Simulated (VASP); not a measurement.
Runs of VASP 6.6.1 on FeNi3. The structure is that of space group Pm-3m (No. 221), or close to it. The cells are those of the table. 

| level | cell | gap on the mesh (eV) | pressure (GPa) | moment (μB) |
| --- | --- | --- | --- | --- |
| PBEsol | a = 3.490 Å, 4 atoms | none | -1.3 | 4.73 |
| PBE | a = 3.545 Å, 4 atoms | none | (b) | 4.89 |
| PBE | a = 3.497 Å, 4 atoms | none | 7.8 | (c) |
| PBE | a = 3.521 Å, 4 atoms | none | (a) | 4.83 |

Alike in all rows: task single point; potentials or basis VASP PAW PBE potentials, release 64 (Ni_sv_GW, Fe_sv); spin collinear, ferromagnetic start; k mesh 8 × 8 × 8; cutoff (eV) 690; smearing fermi-dirac 0.05 eV.

Question: Estimate the missing entries.

Answer: (a) 2.9; (b) -1.2; (c) 4.77.

Caveats: the PAW data sets were made with another functional, which shifts forces and pressure a little (at least some runs); the cell stands under pressure (at least some runs).

A gap of «none» marks levels without a gap at the run's occupations.

Wall times with 4 atoms in the input: PBE single point (3 runs), 3.7 to 5.9 min each; PBEsol single point, 5.8 min. They ran on one MPI rank of various AMD EPYC and Intel Xeon processors. Launch command: `mpirun -np 1 vasp_std > vasp.out`. Each time covers all that its run computed. The hosts were shared, so the times are rough.
